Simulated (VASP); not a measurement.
# MgI2 in VASP: single point with PBE+D3(BJ)

Aim: the single point of MgI2 with PBE+D3(BJ).

All numbers are computed with VASP 6.6.1; they aren't measurements. Logs are shortened: lines on timing, memory, paths and dates and some standing lists are left out, and cuts for length are marked.

**1. The cell of the first run**

The cell holds a sheet with vacuum, 3 atoms: a = 4.131 Å, b = 4.131 Å, c = 30.600 Å, α = 90.00°, β = 90.00°, γ = 120.00°.

**2. Single point, PBE+D3(BJ)**

File INCAR:

```
SYSTEM = MgI2
PREC = Accurate
ENCUT = 520
EDIFF = 1E-6
ISMEAR = 0
SIGMA = 0.03
LREAL = .False.
LASPH = .True.
NELM = 120
ALGO = Normal
ISIF = 2
LWAVE = .False.
LCHARG = .True.
LDIPOL = .True.
IDIPOL = 3
DIPOL = 0.5 0.5 0.284
GGA = PE
IVDW = 12
LELF = .True.
LVHAR = .True.
LVACPOTAV = .True.
NBANDS = 15
GGA_COMPAT = .False.
NELMDL = -8
```

File KPOINTS:

```
Automatic mesh
0
Gamma
  12 12 1
  0 0 0
```

File POSCAR:

```
MgI2
1.0
    4.1313874747      0.0000000000      0.0000000000
   -2.0656937373      3.5778865060      0.0000000000
    0.0000000000      0.0000000000     30.5999999982
I Mg
2 1
Direct
    0.3333333333      0.6666666667      0.2293452838
    0.6666666667      0.3333333333      0.3392821672
    0.0000000000      0.0000000000      0.2843137255
```

Potentials or basis: VASP PAW PBE potentials, release 64 (I, Mg).

On the command line:

```
cat potpaw_PBE.64/I/POTCAR potpaw_PBE.64/Mg/POTCAR > POTCAR
mpirun -np 1 vasp_std > vasp.out
```

OUTCAR:

```text
SYSTEM = MgI2
   PREC = Accurate
   ENCUT = 520
   EDIFF = 1E-6
   ISMEAR = 0
   LREAL = .False.
   LASPH = .True.
   NELM = 120
   ISIF = 2
   GGA = PE
   IVDW = 12
   NELMDL = -8
 IVDW          = 12

 ion  position               nearest neighbor table
   1  0.333  0.667  0.229-   3 2.92   3 2.92   3 2.92
   2  0.667  0.333  0.339-   3 2.92   3 2.92   3 2.92
   3  0.000  0.000  0.284-   1 2.92   2 2.92   2 2.92   1 2.92   2 2.92   1 2.92

  LATTYP: Found a hexagonal cell.
 ALAT       =     4.1313874747
 C/A-ratio  =     7.4067126808

  Lattice vectors:

 A1 = (   4.1313874747,   0.0000000000,   0.0000000000)
 A2 = (  -2.0656937373,   3.5778865060,   0.0000000000)
 A3 = (   0.0000000000,   0.0000000000,  30.5999999982)

Analysis of symmetry for initial positions (statically):
=====================================================================
 Subroutine PRICEL returns:
 Original cell was already a primitive cell.

 Routine SETGRP: Setting up the symmetry group for a
 hexagonal supercell.

 Subroutine GETGRP returns: Found 12 space group operations
 (whereof  6 operations were pure point group operations)
 out of a pool of 24 trial point group operations.

The static configuration has the point symmetry C_3v.
 The point group associated with its full space group is D_3d.

Analysis of symmetry for dynamics (positions and initial velocities):
=====================================================================
 Subroutine PRICEL returns:
 Original cell was already a primitive cell.

 Routine SETGRP: Setting up the symmetry group for a
 hexagonal supercell.

 Subroutine GETGRP returns: Found 12 space group operations
 (whereof  6 operations were pure point group operations)
 out of a pool of 24 trial point group operations.

The dynamic configuration has the point symmetry C_3v.
 The point group associated with its full space group is D_3d.

 Subroutine INISYM returns: Found 12 space group operations
 (whereof  6 operations are pure point group operations),
 and found     1 'primitive' translations

----------------------------------------------------------------------------------------

                                     Primitive cell

  volume of cell :     452.3180

  direct lattice vectors                    reciprocal lattice vectors
     4.131387475  0.000000000  0.000000000     0.242049434  0.139747306  0.000000000
    -2.065693737  3.577886506  0.000000000     0.000000000  0.279494612  0.000000000
     0.000000000  0.000000000 30.599999998     0.000000000  0.000000000  0.032679739

  length of vectors
     4.131387475  4.131387475 30.599999998     0.279494612  0.279494612  0.032679739

  position of ions in fractional coordinates (direct lattice)
     0.333333333  0.666666667  0.229345284
     0.666666667  0.333333333  0.339282167
     0.000000000  0.000000000  0.284313725

  ion indices of the primitive-cell ions
   primitive index   ion index
                 1           1
                 2           2
                 3           3

----------------------------------------------------------------------------------------

 KPOINTS: Automatic mesh

Automatic generation of k-mesh.
 Grid dimensions read from file:
 generate k-points for:   12   12    1

 Generating k-lattice:

  Cartesian coordinates                     Fractional coordinates (reciprocal lattice)
     0.020170786  0.011645609  0.000000000     0.083333333  0.000000000  0.000000000
     0.000000000  0.023291218  0.000000000     0.000000000  0.083333333  0.000000000
     0.000000000  0.000000000  0.032679739     0.000000000  0.000000000  1.000000000

  Length of vectors
     0.023291218  0.023291218  0.032679739

  Shift w.r.t. Gamma in fractional coordinates (k-lattice)
     0.000000000  0.000000000  0.000000000

 Subroutine IBZKPT returns following result:
 ===========================================

 Found     19 irreducible k-points:

 Following reciprocal coordinates:
            Coordinates               Weight
  0.000000  0.000000  0.000000      1.000000
  0.083333  0.000000  0.000000      6.000000
  0.166667  0.000000  0.000000      6.000000
  0.250000  0.000000  0.000000      6.000000
  0.333333  0.000000  0.000000      6.000000
  0.416667  0.000000  0.000000      6.000000
[... 11 lines left out ...]
  0.333333  0.250000  0.000000     12.000000
  0.333333  0.333333  0.000000      2.000000
   k-points           NKPTS =     19   k-points in BZ     NKDIM =     19   number of bands    NBANDS=     15
   number of dos      NEDOS =    301   number of ions     NIONS =      3
   total plane-waves  NPLWV = 245760
   dimension x,y,z NGX =    32 NGY =   32 NGZ =  240
   dimension x,y,z NGXF=    64 NGYF=   64 NGZF=  480
   ions per type =               2   1
   NGX,Y,Z   is equivalent  to a cutoff of  12.88, 12.88, 13.04 a.u.
   NGXF,Y,Z  is equivalent  to a cutoff of  25.75, 25.75, 26.08 a.u.
 SYSTEM =  MgI2
   PREC   = accura    normal or accurate (medium, high low for compatibility)
   ISTART =      0    job   : 0-new  1-cont  2-samecut
   ICHARG =      2    charge: 1-file 2-atom 10-const
   ISPIN  =      1    spin polarized calculation?
   LNONCOLLINEAR =      F non collinear calculations
   LSORBIT =      F    spin-orbit coupling
   LASPH  =      T    aspherical Exc in radial PAW
   ENCUT  =  520.0 eV  38.22 Ry    6.18 a.u.   7.68  7.68 56.90*2*pi/ulx,y,z
   NELM   =    120;   NELMIN=  2; NELMDL= -8     # of ELM steps
   EDIFF  = 0.1E-05   stopping-criterion for ELM
   LREAL  =      F    real-space projection
[... 7 lines left out ...]
   TEBEG  =    0.0;   TEEND  =   0.0 temperature during run
   PSTRESS=    0.0 pullay stress
   NELECT =      16.0000    total number of electrons
   NUPDOWN=      -1.0000    fix difference up-down
   EMIN   =  10.00;   EMAX   =-10.00  energy-range for DOS
   EFERMI =   0.00;   METHOD = LEGACY
   ISMEAR =     0;   SIGMA  =   0.03  broadening in eV -4-tet -1-fermi 0-gaus
   EFERMI_NEDOS =   21; number of points for ismear=-14 and -15
   IALGO  =     38    algorithm
   IMIX   =      4    mixing-type and parameters
     AMIX     =   0.40;   BMIX     =  1.00
     AMIX_MAG =   1.60;   BMIX_MAG =  1.00
  volume/ion in A,a.u.               =     150.77      1017.46
  Fermi-wavevector in a.u.,A,eV,Ry     =   0.537403  1.015545  3.929391  0.288802
  Thomas-Fermi vector in A             =   1.563162
   LORBIT       =      0    0 simple, 1 ext, 2 COOP (PROOUT), +10 PAW based schemes
   GGA     = PE    functional components
   LHFCALC =     F    Hartree Fock is set to
   AEXX    =    0.0000 exact exchange contribution
   IVDW    =    12    specifies the selected vdW correction
   LEPSILON=     F    determine dielectric tensor
   LRPA    =     F    only Hartree local field effects (RPA)
 non-spin polarized calculation
 Gauss-broadening in eV      SIGMA  =   0.03
  energy-cutoff  :      520.00
  volume of cell :      452.32
 maximum number of plane-waves:     12263
 NGX is ok and might be reduce to    32

 dipolmoment           0.000000      0.000000     -0.000001 electrons x Angstroem

 number of electron      16.0000002 magnetization

 dipolmoment           0.000000      0.000000      0.000003 electrons x Angstroem

 Free energy of the ion-electron system (eV)
  ---------------------------------------------------
  ext. energy  EPLUGINS =         0.00000000
  ---------------------------------------------------
  free energy    TOTEN  =        -7.72180711 eV

  energy without entropy =       -7.72180711  energy(sigma->0) =       -7.72180711

 E-fermi :  -4.2127     XC(G=0):  -2.1804

 val. band max:       -4.3974727458   @ k =   0.0000   0.0000   0.0000
 cond. band min:      -0.7745330403   @ k =   0.5000   0.0000   0.0000
 fundamental gap:      3.6229397055
 Fermi energy:        -4.2127146494

 k-point     1 :       0.0000    0.0000    0.0000
  band No.  band energies     occupation
      1     -16.3230      2.00000
      2     -15.8003      2.00000
      3      -7.4727      2.00000
      4      -5.1410      2.00000
      5      -4.6693      2.00000
      6      -4.6693      2.00000
      7      -4.3975      2.00000
      8      -4.3975      2.00000
      9      -0.3235      0.00000
     10       0.5377      0.00000
     11       1.5473      0.00000
     12       1.6104      0.00000
     13       2.0192      0.00000
     14       2.2958      0.00000
     15       2.3540      0.00000

 k-point     2 :       0.0833    0.0000    0.0000
  band No.  band energies     occupation
      1     -16.2870      2.00000
      2     -15.7773      2.00000
      3      -7.4385      2.00000
      4      -5.2055      2.00000
      5      -4.8948      2.00000
      6      -4.7604      2.00000
      7      -4.6444      2.00000
      8      -4.4143      2.00000
      9      -0.0675      0.00000
     10       0.8369      0.00000
     11       1.5823      0.00000
     12       1.5904      0.00000
     13       2.0482      0.00000
     14       2.3005      0.00000
     15       2.3622      0.00000

 k-point     3 :       0.1667    0.0000    0.0000
  band No.  band energies     occupation
      1     -16.1844      2.00000
      2     -15.7141      2.00000
      3      -7.3564      2.00000
      4      -5.7394      2.00000
      5      -5.2079      2.00000
      6      -4.9937      2.00000
      7      -4.9658      2.00000
      8      -4.4899      2.00000
      9       0.3281      0.00000
     10       1.0729      0.00000
     11       1.6672      0.00000
     12       1.7755      0.00000
     13       2.2560      0.00000
     14       2.4399      0.00000
     15       2.6233      0.00000

 k-point     4 :       0.2500    0.0000    0.0000
  band No.  band energies     occupation
      1     -16.0322      2.00000
      2     -15.6284      2.00000
      3      -7.3180      2.00000
      4      -6.4349      2.00000
      5      -5.7246      2.00000
      6      -5.1970      2.00000
      7      -5.0009      2.00000
      8      -4.6147      2.00000
      9       0.1295      0.00000
     10       1.0983      0.00000
     11       1.6657      0.00000
     12       2.2640      0.00000
     13       2.5036      0.00000
     14       2.7140      0.00000
     15       2.9732      0.00000
[... 217 lines left out ...]
 k-point    17 :       0.2500    0.2500    0.0000
  band No.  band energies     occupation
      1     -15.6611      2.00000
      2     -15.4795      2.00000
      3      -7.5865      2.00000
      4      -6.9856      2.00000
      5      -6.4742      2.00000
      6      -5.8607      2.00000
      7      -5.4667      2.00000
      8      -4.9815      2.00000
      9       0.1082      0.00000
     10       1.5849      0.00000
     11       2.3307      0.00000
     12       2.9553      0.00000
     13       3.1307      0.00000
     14       3.3972      0.00000
     15       3.4188      0.00000

 k-point    18 :       0.3333    0.2500    0.0000
  band No.  band energies     occupation
      1     -15.5633      2.00000
      2     -15.4749      2.00000
      3      -7.6412      2.00000
      4      -7.0030      2.00000
      5      -6.6593      2.00000
      6      -6.1528      2.00000
      7      -5.3444      2.00000
      8      -5.0932      2.00000
      9      -0.0057      0.00000
     10       1.8106      0.00000
     11       2.1458      0.00000
     12       2.8961      0.00000
     13       3.2900      0.00000
     14       3.9721      0.00000
     15       3.9842      0.00000

 k-point    19 :       0.3333    0.3333    0.0000
  band No.  band energies     occupation
      1     -15.5003      2.00000
      2     -15.5003      2.00000
      3      -7.5639      2.00000
      4      -6.8773      2.00000
      5      -6.8773      2.00000
      6      -6.3905      2.00000
      7      -5.2170      2.00000
      8      -5.2170      2.00000
      9       0.0067      0.00000
     10       1.9824      0.00000
     11       1.9824      0.00000
     12       3.6113      0.00000
     13       3.6361      0.00000
     14       4.0099      0.00000
     15       4.0099      0.00000

------------------------ aborting loop because EDIFF is reached ----------------------------------------

 Edisp (eV)   -0.70521

 E8    (eV) :    -0.3336

  FORCE on cell =-STRESS in cart. coord.  units (eV):
  Direction    XX          YY          ZZ          XY          YZ          ZX
  --------------------------------------------------------------------------------------
  -------------------------------------------------------------------------------------
  Total      -0.04114    -0.04114    -0.03724    -0.00000     0.00000    -0.00000
  in kB      -0.14571    -0.14571    -0.13190    -0.00000     0.00000    -0.00000
  external pressure =       -0.14 kB  Pullay stress =        0.00 kB

 VOLUME and BASIS-vectors are now :
 -----------------------------------------------------------------------------
  energy-cutoff  :      520.00
  volume of cell :      452.32
      direct lattice vectors                 reciprocal lattice vectors
     4.131387475  0.000000000  0.000000000     0.242049434  0.139747306  0.000000000
    -2.065693737  3.577886506  0.000000000     0.000000000  0.279494612  0.000000000
     0.000000000  0.000000000 30.599999998     0.000000000  0.000000000  0.032679739

 POSITION                                       TOTAL-FORCE (eV/Angst)
 -----------------------------------------------------------------------------------
     -0.00000      2.38526      7.01797         0.000000     -0.000000      0.009993
      2.06569      1.19263     10.38203        -0.000000      0.000000     -0.009993
      0.00000      0.00000      8.70000        -0.000000      0.000000     -0.000000
 -----------------------------------------------------------------------------------
    total drift:                                0.000000     -0.000000      0.000016

  FREE ENERGIE OF THE ION-ELECTRON SYSTEM (eV)
  ---------------------------------------------------
  free  energy   TOTEN  =        -8.4270212299 eV

  energy  without entropy=       -8.4270212299  energy(sigma->0) =       -8.42702123

 vacuum level on the upper side and lower side of the slab         1.945         1.945
```

It took 3 min on 1 thread of AMD EPYC 7R13 (Zen 3), shared host; peak memory 0.56 GiB.

Results:

```yaml
Free_energy: -8.4270 eV
Largest_force: 0.010 eV/Å
Band_gap_on_the_k_mesh: 3.62 eV (least direct gap 4.07 eV)
Dispersion_energy_per_atom: -0.235 eV
```

Forces in eV/Å, atoms in the order of the input:
```
I    0.000  0.000  0.010
I    0.000  0.000 -0.010
Mg   0.000  0.000  0.000
```

Levels at points of the mesh, in eV from the valence-band top:
| k point | band 5 | band 6 | band 7 | band 8 | band 9 | band 10 | band 11 | band 12 |
| --- | --- | --- | --- | --- | --- | --- | --- | --- |
| (0.00, 0.00, 0.00) | -0.27 | -0.27 | 0.00 | 0.00 | 4.07 | 4.94 | 5.94 | 6.01 |
| (0.50, 0.00, 0.00) | -1.43 | -1.18 | -0.76 | -0.48 | 3.62 | 5.44 | 5.60 | 6.50 |

Caveat: spin-orbit coupling is left out, which moves the levels of the heavy elements.
